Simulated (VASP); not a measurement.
Crystal: Sb.

```xyz
1
Lattice="-1.7250 1.7250 1.7250 1.7250 -1.7250 1.7250 1.7250 1.7250 -1.7250" Properties=species:S:1:pos:R:3 pbc="T T T"
Sb    0.0000    0.0000    0.0000
```

This isn't the form of Sb at room conditions, which is rhombohedral.

| Item | Value |
| --- | --- |
| Program | VASP 6.6.1 |
| Task | relaxation of cell and atoms |
| Functional | LDA |
| Potentials or basis | VASP PAW LDA potentials, release 64 (Sb) |
| Cutoff | 500 eV |
| k mesh | 16 × 16 × 16 |
| Occupations | methfessel-paxton, width 0.1 eV |
| Spin | no spin polarisation |

At the start: pressure 26.2 GPa; volume 20.53 Å³/atom.

Q: How do energy, volume and symmetry change on relaxing?

A: Over 21 steps the energy falls by 329.8 meV/atom and the volume is 25.51 Å³/atom (+24.3 %); space group Im-3m (No. 229, to 0.1 Å) before and after.

The path:
```csv
step,energy change (eV),largest force (eV/Å),pressure (GPa),volume (Å³)
1,0.0000,0.0000,26.23,20.53
2,-0.0741,0.0000,-10.05,32.23
3,-0.3294,0.0000,-0.55,25.71
4,-0.3298,0.0000,-0.16,25.57
5,-0.3298,0.0000,0.14,25.46
6,-0.3298,0.0000,0.14,25.46
7,-0.3298,0.0000,0.13,25.47
8,-0.3298,0.0000,0.13,25.47
9,-0.3298,0.0000,0.13,25.47
10,-0.3298,0.0000,0.13,25.47
11,-0.3298,0.0000,0.13,25.47
12,-0.3298,0.0000,0.13,25.47
13,-0.3298,0.0000,0.13,25.47
14,-0.3298,0.0000,0.13,25.47
15,-0.3298,0.0000,0.13,25.47
16,-0.3298,0.0000,0.12,25.47
17,-0.3298,0.0000,0.11,25.47
18,-0.3298,0.0000,0.09,25.48
19,-0.3298,0.0000,0.04,25.50
20,-0.3298,0.0000,-0.05,25.53
21,-0.3298,0.0000,0.00,25.51
```

Final structure:
```
CELL_PARAMETERS angstrom
-1.85455 1.85455 1.85455
1.85455 -1.85455 1.85455
1.85455 1.85455 -1.85455
ATOMIC_POSITIONS crystal
Sb 0.00000 0.00000 0.00000
```

Caveat: the volume moved by over 15 % at a fixed basis, so the end points are rough; an odd number of electrons without spin polarisation forces a metal; a magnetic or distorted state may lie lower.

Time and hardware: the LDA cell relaxation behind this needed 3.2 min on one MPI rank of Intel Xeon 8481C. Command: `mpirun -np 1 vasp_std > vasp.out`. The host was shared, so the time is rough.
